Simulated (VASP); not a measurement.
**B17HN18 (a cell with a defect): electric field gradients with PBE**

System: B17HN18 (a cell with a defect).

```
B N H
1.0
     7.46503    0.00000    0.00000
    -3.73252    6.46491    0.00000
     0.00000    0.00000    6.49548
B N H
17 18 1
Direct
  0.05227 0.19125 0.24724
  0.28322 0.14095 0.76518
  0.05204 0.52452 0.24844
  0.28477 0.47557 0.74054
  0.05231 0.85805 0.24800
  0.28309 0.80952 0.74587
  0.38618 0.19153 0.24922
  0.61538 0.14110 0.76672
  0.38592 0.52470 0.25014
  0.38520 0.85797 0.25091
  0.61756 0.81077 0.73931
  0.71840 0.19116 0.24890
  0.95104 0.14555 0.75864
  0.71931 0.52484 0.25069
  0.94641 0.47531 0.74180
  0.71850 0.85776 0.24910
  0.95024 0.80948 0.73951
  0.17280 0.25329 0.75601
  0.16466 0.08135 0.24773
  0.17030 0.58559 0.74238
  0.16469 0.41458 0.24938
  0.17120 0.91986 0.74993
  0.16356 0.74752 0.24913
  0.49874 0.24135 0.78936
  0.49713 0.08078 0.25307
  0.50109 0.59445 0.71883
  0.49813 0.41468 0.24906
  0.50355 0.91934 0.74910
  0.49734 0.74791 0.24917
  0.83718 0.25325 0.75765
  0.83097 0.08107 0.24860
  0.84736 0.59349 0.71699
  0.83083 0.41431 0.24763
  0.83936 0.92171 0.74916
  0.83098 0.74811 0.24749
  0.58039 0.40066 0.79131
```

```yaml
Program: VASP 6.6.1
Task: electric field gradients
Functional: PBE
Potentials_or_basis: VASP PAW PBE potentials, release 64 (B, N, H)
Cutoff: 520 eV
k_mesh: 2 × 2 × 2, shifted
Occupations: fermi-dirac, width 0.01 eV
Spin: collinear spin
Fixed_moment: 3 μB
Dipole_correction: no
Charge: -1
Further_INCAR_settings: LREAL = Auto; ALGO = Normal; EDIFF = 1e-08; NBANDS = 99; NELECT = 143.0
```

The largest force is 0.636 eV/Å. The net moment is 3.00 μB per cell and the site moments are B +0.03, +0.04, +0.01, +0.05, +0.02 (each value once); N +0.06, +0.01, +0.09, +0.00, +0.07, +0.48, +0.05, +0.46 (each value once); H +0.01 μB. The largest electric field gradient by atom is B +31.8, +31.0, +29.5, +31.4, +31.2, +28.9, +31.1, +31.9, +29.3, +30.0, +33.3, +30.2, +30.7 (each value once); N +10.6, +5.6, -8.3, +5.1, +4.9, +5.9, +15.6, +41.4, +4.7, +7.3, +5.7, +8.0, +6.4, +40.2, +5.5, +11.6, +4.3 (each value once); H +29.7 V/Å² and the valence electrons inside the program's atomic spheres are B 2.22, 2.27, 2.23, 2.24, 2.26 (each value once); N 4.03, 4.04, 4.01, 4.05, 4.06, 3.86, 3.87, 4.02 (each value once); H 0.70.

Forces on the atoms (eV/Å):
```
B   -0.080  0.145  0.056
B   -0.207  0.069 -0.013
B   -0.025  0.098  0.000
B    0.168 -0.173  0.034
B   -0.178  0.147  0.009
B   -0.022 -0.367 -0.010
B   -0.141  0.185  0.010
B    0.069 -0.080 -0.002
B   -0.014  0.164 -0.009
B   -0.044  0.081  0.001
B    0.380 -0.262 -0.003
B   -0.020  0.142 -0.003
B    0.191 -0.511 -0.154
B   -0.130  0.201 -0.023
B   -0.117 -0.090 -0.087
B    0.025  0.122 -0.014
B   -0.610 -0.179  0.002
N   -0.149  0.179  0.023
N    0.043 -0.181  0.000
N   -0.014  0.334 -0.008
N   -0.055 -0.150 -0.025
N    0.279 -0.017  0.026
N    0.154 -0.121 -0.007
N    0.140  0.173 -0.059
N    0.106 -0.150  0.006
N   -0.116  0.213  0.046
N    0.049 -0.141  0.019
N   -0.019  0.144  0.051
N   -0.005 -0.163 -0.026
N    0.031  0.149  0.038
N    0.045 -0.089 -0.015
N    0.276  0.175  0.068
N    0.066 -0.193  0.005
N   -0.028  0.366  0.044
N    0.021 -0.176 -0.016
H   -0.068 -0.041  0.032
```

Electric field gradients, principal values (V/Å²):
| atom | least | middle | greatest (by size) |
| --- | --- | --- | --- |
| 1 B | -15.177 | -16.637 | 31.814 |
| 2 B | -13.354 | -17.676 | 31.030 |
| 3 B | -14.738 | -16.235 | 30.973 |
| 4 B | -11.737 | -17.742 | 29.479 |
| 5 B | -14.701 | -16.255 | 30.956 |
| 6 B | -14.602 | -16.797 | 31.399 |
| 7 B | -15.201 | -15.993 | 31.195 |
| 8 B | -12.814 | -16.100 | 28.914 |
| 9 B | -14.895 | -16.191 | 31.086 |
| 10 B | -15.523 | -16.417 | 31.940 |
| 11 B | -12.075 | -17.198 | 29.273 |
| 12 B | -14.287 | -15.760 | 30.047 |
| 13 B | -14.686 | -16.701 | 31.387 |
| 14 B | -15.944 | -17.331 | 33.275 |
| 15 B | -12.241 | -17.927 | 30.168 |
| 16 B | -14.452 | -16.261 | 30.712 |
| 17 B | -13.351 | -17.844 | 31.195 |
| 18 N | -4.539 | -6.050 | 10.589 |
| 19 N | -2.596 | -3.028 | 5.624 |
| 20 N | 2.332 | 5.995 | -8.327 |
| 21 N | -2.175 | -2.880 | 5.055 |
| 22 N | -0.942 | -3.995 | 4.936 |
| 23 N | -2.641 | -3.308 | 5.949 |
| 24 N | -7.306 | -8.283 | 15.589 |
| 25 N | -2.224 | -3.328 | 5.552 |
| 26 N | -12.241 | -29.154 | 41.396 |
| 27 N | -2.248 | -2.420 | 4.668 |
| 28 N | -1.755 | -5.584 | 7.338 |
| 29 N | -2.533 | -3.172 | 5.705 |
| 30 N | -3.477 | -4.486 | 7.963 |
| 31 N | -2.706 | -3.734 | 6.440 |
| 32 N | -14.082 | -26.138 | 40.220 |
| 33 N | -2.611 | -2.856 | 5.468 |
| 34 N | -3.923 | -7.658 | 11.581 |
| 35 N | -2.044 | -2.268 | 4.312 |
| 36 H | -13.095 | -16.645 | 29.741 |

Wall time 8.5 min on 4 MPI ranks on Intel(R) Xeon(R) Platinum 8488C (Sapphire Rapids), on a shared host, peak memory 0.47 GiB a rank.

Caveat: the k points lie up to 0.49 Å⁻¹ apart; the cell carries a net charge on a neutralising background, which shifts energy and pressure; the moment is held away from its start; without QUAD_EFG the Cq values of the log hold for a quadrupole moment of 1 mb, not for the nuclei; the total moment is fixed, so each spin has its own Fermi level and the state may be an excited one.
